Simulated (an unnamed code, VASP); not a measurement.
FeS2: VASP beside the unnamed code

```
Fe S
1.0
     4.52602    0.00000    0.00000
     0.00000    5.51565    0.00000
     0.00000    0.00000    3.45599
Fe S
2 4
Direct
  0.50000 0.50000 0.50000
  0.00000 0.00000 0.00000
  0.29376 0.87518 0.50000
  0.70624 0.12482 0.50000
  0.20624 0.37518 0.00000
  0.79376 0.62482 0.00000
```

Alike in both runs: task single point; functional PBE; k mesh 6 × 4 × 6; no spin polarisation.

|  | VASP | unnamed code |
| --- | --- | --- |
| version | VASP 6.6.1 | unnamed code |
| potentials or method | VASP PAW PBE potentials, release 64 (Fe, S) | plane waves, PAW |
| plane-wave cutoff (eV) | 600 | 420 |
| occupations | gaussian, width 0.01 eV | fixed |
| valence electrons in the cell | 40 | 56 |

|  | VASP | unnamed code | unnamed code less VASP |
| --- | --- | --- | --- |
| gap on the k mesh at the Fermi level (eV) | 0.74 | 0.76 | +0.021 |
| pressure (GPa) | -7.6 | -7.7 | -0.13 |
| traceless stress, the component that is largest in VASP (GPa) | 0.30 | 0.42 | +0.128 |
| rms of the force components (eV/Å) | 0.025 | 0.041 | +0.0164 |

Atom by atom the forces differ by 0.028 eV/Å (rms over components). VASP's potentials hold 40 valence electrons a cell and the unnamed code's 56, so a difference there can come from the potentials and not from the codes.

How long it took:

- unnamed code: 4.6 s of wall time on 2 threads of an Arm Neoverse V1, started by `dft run input.yaml --threads 2 --pin off --max-ram 3686MiB --backend cpu --events-out ev --progress --plain --runs-dir out`.

Each time is that of a single run on a host shared with other jobs, which can slow it. A time includes anything else that the run computed. The unnamed code was a development build. These times show the scale of the cost.
